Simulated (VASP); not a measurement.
# Li7Mg8As8 (a cell with a defect) in VASP: further runs, part 2 of 2

VASP 6.6.1.

## 3. Single point, LDA

The input, INCAR:

```
SYSTEM = Li7Mg8As8
PREC = Accurate
ENCUT = 650
EDIFF = 1E-6
ISMEAR = -1
SIGMA = 0.05
LREAL = .False.
LASPH = .True.
NELM = 120
ALGO = Normal
ISIF = 2
LWAVE = .False.
LCHARG = .False.
GGA = CA
NBANDS = 56
NELECT = 78.0
GGA_COMPAT = .False.
```

The input, KPOINTS:

```
Automatic mesh
0
Gamma
  1 1 1
  0 0 0
```

The input, POSCAR:

```
Li7Mg8As8
1.0
    0.0000000000      6.2177710000      6.2177710000
    6.2177710000      0.0000000000      6.2177710000
    6.2177710000      6.2177710000      0.0000000000
Li Mg As
7 8 8
Direct
   -0.0114912563     -0.0114912563      0.0114912563
    0.0000000000      0.0000000000      0.5000023320
   -0.0114912563      0.5114935883      0.0114912563
   -0.0114912563      0.5114935883      0.4885110758
    0.5114935883     -0.0114912563      0.0114912563
    0.5114935883     -0.0114912563      0.4885110758
    0.5114935883      0.5114935883      0.4885110758
    0.2564986713      0.2564986713      0.2435036607
    0.2500011660      0.2500011660      0.7500034980
    0.2564986713      0.7435059927      0.2435036607
    0.2564986713      0.7435059927      0.7565010033
    0.7435059927      0.2564986713      0.2435036607
    0.7435059927      0.2564986713      0.7565010033
    0.7500034980      0.7500034980      0.2500011660
    0.7435059927      0.7435059927      0.7565010033
    0.1327244120      0.1327244120      0.1018290960
    0.1327244120      0.1327244120      0.6327106611
    0.0861482354      0.6379536976      0.1379513655
    0.1327163705      0.6018394695      0.6327187026
    0.6379536976      0.0861482354      0.1379513655
    0.6018394695      0.1327163705      0.6327187026
    0.6379456561      0.6379456561      0.1379594070
    0.6379456561      0.6379456561      0.5861586089
```

Potentials or basis: VASP PAW LDA potentials, release 64 (Li_sv, Mg, As).

Started as:

```
$ cat potpaw_LDA.64/Li_sv/POTCAR potpaw_LDA.64/Mg/POTCAR potpaw_LDA.64/As/POTCAR > POTCAR
$ mpirun -np 1 vasp_gam > vasp.out
```

It took 2 min on 1 thread of Intel Xeon (Emerald Rapids), shared host; peak memory 0.65 GiB.

The run converged. Its results:

```
Free energy   : -75.6383 eV
Largest force : 1.087 eV/Å
```

Forces in eV/Å, atoms in the order of the input:
```
Li   0.000  0.000  0.254
Li   0.000  0.000  0.000
Li  -0.254  0.000  0.000
Li   0.000  0.254  0.000
Li   0.000 -0.254  0.000
Li   0.254  0.000  0.000
Li   0.000  0.000 -0.254
Mg   0.000  0.000  0.042
Mg   0.000  0.000  0.000
Mg  -0.042  0.000  0.000
Mg   0.000  0.042  0.000
Mg   0.000 -0.042  0.000
Mg   0.042  0.000  0.000
Mg   0.000  0.000 -0.001
Mg   0.000  0.000 -0.042
As   0.346  0.346 -0.346
As  -0.345 -0.345 -0.345
As  -0.627  0.627  0.627
As   0.346 -0.345  0.346
As   0.627 -0.627  0.627
As  -0.345  0.346  0.346
As  -0.627 -0.627 -0.627
As   0.627  0.627 -0.627
```

Levels at points of the mesh, in eV from the Fermi level:
```csv
k point,band 36,band 37,band 38,band 39,band 40,band 41,band 42,band 43
"(0.00, 0.00, 0.00)",-1.16,-0.65,-0.65,-0.65,0.66,0.67,0.67,0.67
```

Caveat: the k points lie up to 0.88 Å⁻¹ apart, too coarse for converged energies, forces and pressures; the cell carries a net charge on a neutralising background, which shifts energy and pressure; the cell is charged against a uniform background, so pressure and absolute levels hang on convention.

## 4. Single point, LDA

The input, INCAR:

```
PREC     = Accurate       # precision mode
ENCUT    = 650            # plane-wave cutoff, eV
EDIFF    = 1E-6           # SCF threshold, eV
ISMEAR   = -1             # smearing method
SIGMA    = 0.05           # smearing width, eV
LREAL    = F              # projectors in reciprocal space
LASPH    = T              # aspherical terms in the spheres
NELM     = 120            # most SCF steps
ALGO     = Normal         # electronic algorithm
ISIF     = 2              # what is computed and relaxed
LWAVE    = F              # write WAVECAR
LCHARG   = T              # write CHGCAR
LELF     = T              # ELF
LVHAR    = T            
NBANDS   = 56             # bands
NELECT   = 78.0         
GGA_COMPAT= F
```

The input, KPOINTS:

```
regular mesh
0
Gamma
  1 1 1
```

The input, POSCAR:

```
Li7Mg8As8
1.0
    0.0000000000      6.2177710000      6.2177710000
    6.2177710000      0.0000000000      6.2177710000
    6.2177710000      6.2177710000      0.0000000000
Li Mg As
7 8 8
Direct
   -0.0031683380     -0.0031683380      0.0031683380
    0.0000000000      0.0000000000      0.5000023320
   -0.0031683380      0.5031706700      0.0031683380
   -0.0031763794      0.5031787115      0.4968259526
    0.5031706700     -0.0031683380      0.0031683380
    0.5031787115     -0.0031763794      0.4968259526
    0.5031706700      0.5031706700      0.4968339940
    0.2645562212      0.2645562212      0.2354461108
    0.2500011660      0.2500011660      0.7500034980
    0.2645642627      0.7354404014      0.2354380694
    0.2645562212      0.7354484429      0.7645585532
    0.7354404014      0.2645642627      0.2354380694
    0.7354484429      0.2645562212      0.7645585532
    0.7500034980      0.7500034980      0.2500011660
    0.7354404014      0.7354404014      0.7645665947
    0.1263555702      0.1263555702      0.1209356215
    0.1263555702      0.1263555702      0.6263579022
    0.1045390704      0.6318180583      0.1318157262
    0.1263555702      0.6209379535      0.6263579022
    0.6318180583      0.1045390704      0.1318157262
    0.6209379535      0.1263555702      0.6263579022
    0.6318180583      0.6318180583      0.1318157262
    0.6318180583      0.6318180583      0.6045414024
```

Started as:

```
$ cat potpaw_LDA.64/Li_sv/POTCAR potpaw_LDA.64/Mg/POTCAR potpaw_LDA.64/As/POTCAR > POTCAR
$ mpirun -np 1 vasp_gam > vasp.out
```

It took 92 s on 1 thread of Intel Xeon 8481C, shared host; peak memory 0.66 GiB.

The run converged. Its results:

| Property | Result |
| --- | --- |
| Free energy | -76.0042 eV |
| Largest force | 0.370 eV/Å |

Forces on the atoms (eV/Å):
```
Li   0.000  0.000  0.094
Li   0.000  0.000  0.000
Li  -0.094  0.000  0.000
Li   0.000  0.094  0.000
Li   0.000 -0.094  0.000
Li   0.094  0.000  0.000
Li   0.000  0.000 -0.094
Mg   0.000  0.000 -0.369
Mg   0.000  0.000  0.000
Mg   0.370  0.000  0.000
Mg   0.000 -0.369  0.000
Mg   0.000  0.370  0.000
Mg  -0.369  0.000  0.000
Mg   0.000  0.000  0.000
Mg   0.000  0.000  0.370
As  -0.123 -0.123  0.123
As   0.123  0.123  0.123
As  -0.032  0.032  0.032
As  -0.123  0.123 -0.123
As   0.032 -0.032  0.032
As   0.123 -0.123 -0.123
As  -0.031 -0.031 -0.032
As   0.032  0.032 -0.032
```

Levels at points of the mesh, in eV from the Fermi level:
| k point | band 36 | band 37 | band 38 | band 39 | band 40 | band 41 | band 42 | band 43 |
| --- | --- | --- | --- | --- | --- | --- | --- | --- |
| (0.00, 0.00, 0.00) | -1.11 | -0.53 | -0.53 | -0.53 | 0.53 | 0.53 | 0.53 | 0.68 |

Caveat: the k points lie up to 0.88 Å⁻¹ apart, too coarse for converged energies, forces and pressures; the cell carries a net charge on a neutralising background, which shifts energy and pressure; the cell is charged against a uniform background, so pressure and absolute levels hang on convention.

## 5. Molecular dynamics, LDA

The input, INCAR:

```
SYSTEM = Li7Mg8As8
PREC = Normal ; ENCUT = 550
EDIFF = 1E-5 ; ISMEAR = -1
SIGMA = 0.05 ; LREAL = .FALSE.
LASPH = .TRUE. ; NELM = 120
ALGO = Normal ; ISIF = 2
LWAVE = .FALSE. ; LCHARG = .FALSE.
NBANDS = 56 ; NELECT = 78.0
IBRION = 0 ; NSW = 40
POTIM = 1.0 ; TEBEG = 700.0
TEEND = 700.0 ; ISYM = 0
NELMIN = 4 ; RANDOM_SEED = 848590 0 0
MDALGO = 2 ; SMASS = 0
GGA_COMPAT = .FALSE. ; MAXMIX = 40
```

The input, KPOINTS:

```
Automatic mesh
0
G
  1 1 1
  0 0 0
```

The input, POSCAR:

```
Li7Mg8As8
1.0
    0.0000000000      6.2177710000      6.2177710000
    6.2177710000      0.0000000000      6.2177710000
    6.2177710000      6.2177710000      0.0000000000
Li Mg As
7 8 8
Direct
    0.0000000000      0.0000000000      0.0000000000
    0.0000000000      0.0000000000      0.5000000000
    0.0000000000      0.5000000000      0.0000000000
    0.0000000000      0.5000000000      0.5000000000
    0.5000000000      0.0000000000      0.0000000000
    0.5000000000      0.0000000000      0.5000000000
    0.5000000000      0.5000000000      0.5000000000
    0.2500000000      0.2500000000      0.2500000000
    0.2500000000      0.2500000000      0.7500000000
    0.2500000000      0.7500000000      0.2500000000
    0.2500000000      0.7500000000      0.7500000000
    0.7500000000      0.2500000000      0.2500000000
    0.7500000000      0.2500000000      0.7500000000
    0.7500000000      0.7500000000      0.2500000000
    0.7500000000      0.7500000000      0.7500000000
    0.1250000000      0.1250000000      0.1250000000
    0.1250000000      0.1250000000      0.6250000000
    0.1250000000      0.6250000000      0.1250000000
    0.1250000000      0.6250000000      0.6250000000
    0.6250000000      0.1250000000      0.1250000000
    0.6250000000      0.1250000000      0.6250000000
    0.6250000000      0.6250000000      0.1250000000
    0.6250000000      0.6250000000      0.6250000000
```

Started as:

```
$ cat potpaw_LDA.64/Li_sv/POTCAR potpaw_LDA.64/Mg/POTCAR potpaw_LDA.64/As/POTCAR > POTCAR
$ mpirun -np 1 vasp_gam > vasp.out
```

Wall time 10 min (1 thread of Intel Xeon 8481C, shared host); peak memory 0.33 GiB.

Step by step:
| step | potential energy change (eV) | largest force (eV/Å) | pressure (GPa) | volume (Å³) | temperature (K) |
| --- | --- | --- | --- | --- | --- |
| 1 | 0.0000 | 0.5854 | 0.53 | 480.77 | 700 |
| 2 | 0.0034 | 0.6131 | 0.53 | 480.77 | 699 |
| 3 | 0.0128 | 0.6437 | 0.55 | 480.77 | 695 |
| 4 | 0.0283 | 0.6761 | 0.57 | 480.77 | 690 |
| 5 | 0.0496 | 0.7094 | 0.59 | 480.77 | 683 |
| 6 | 0.0764 | 0.7425 | 0.62 | 480.77 | 674 |
| 7 | 0.1088 | 0.7753 | 0.66 | 480.77 | 664 |
| 8 | 0.1463 | 0.8072 | 0.71 | 480.77 | 653 |
| 9 | 0.1887 | 0.8372 | 0.76 | 480.77 | 642 |
| 10 | 0.2357 | 0.8655 | 0.82 | 480.77 | 630 |
| 11 | 0.2870 | 0.8915 | 0.88 | 480.77 | 617 |
| 12 | 0.3421 | 0.9152 | 0.95 | 480.77 | 606 |
| 13 | 0.4007 | 0.9589 | 1.02 | 480.77 | 594 |
| 14 | 0.4625 | 1.0346 | 1.09 | 480.77 | 584 |
| 15 | 0.5270 | 1.1137 | 1.17 | 480.77 | 575 |
| 16 | 0.5938 | 1.1958 | 1.25 | 480.77 | 567 |
| 17 | 0.6624 | 1.2798 | 1.34 | 480.77 | 562 |
| 18 | 0.7322 | 1.3651 | 1.42 | 480.77 | 558 |
| 19 | 0.8029 | 1.4509 | 1.51 | 480.77 | 557 |
| 20 | 0.8740 | 1.5363 | 1.60 | 480.77 | 558 |
| 21 | 0.9447 | 1.6205 | 1.69 | 480.77 | 563 |
| 22 | 1.0147 | 1.7025 | 1.78 | 480.77 | 571 |
| 23 | 1.0834 | 1.7814 | 1.87 | 480.77 | 582 |
| 24 | 1.1503 | 1.8562 | 1.96 | 480.77 | 598 |
| 25 | 1.2148 | 1.9259 | 2.05 | 480.77 | 617 |
| 26 | 1.2765 | 1.9893 | 2.14 | 480.77 | 641 |
| 27 | 1.3348 | 2.0456 | 2.23 | 480.77 | 669 |
| 28 | 1.3895 | 2.0936 | 2.31 | 480.77 | 702 |
| 29 | 1.4400 | 2.1325 | 2.40 | 480.77 | 739 |
| 30 | 1.4861 | 2.1614 | 2.48 | 480.77 | 779 |
| 31 | 1.5278 | 2.1797 | 2.55 | 480.77 | 821 |
| 32 | 1.5648 | 2.1870 | 2.62 | 480.77 | 864 |
| 33 | 1.5973 | 2.1829 | 2.69 | 480.77 | 907 |
| 34 | 1.6253 | 2.1676 | 2.75 | 480.77 | 947 |
| 35 | 1.6489 | 2.1415 | 2.81 | 480.77 | 982 |
| 36 | 1.6685 | 2.1052 | 2.86 | 480.77 | 1010 |
| 37 | 1.6843 | 2.0596 | 2.91 | 480.77 | 1030 |
| 38 | 1.6966 | 2.0060 | 2.95 | 480.77 | 1038 |
| 39 | 1.7056 | 1.9457 | 2.99 | 480.77 | 1036 |
| 40 | 1.7114 | 1.8800 | 3.02 | 480.77 | 1022 |

Caveat: the k points lie up to 0.88 Å⁻¹ apart, too coarse for converged energies, forces and pressures; the cell carries a net charge on a neutralising background, which shifts energy and pressure; the cell is charged against a uniform background, so pressure and absolute levels hang on convention; the cutoff is under 1.25 times the usual one of these potentials, so pressure, stress and relaxed cells hold a basis-set (Pulay) error.
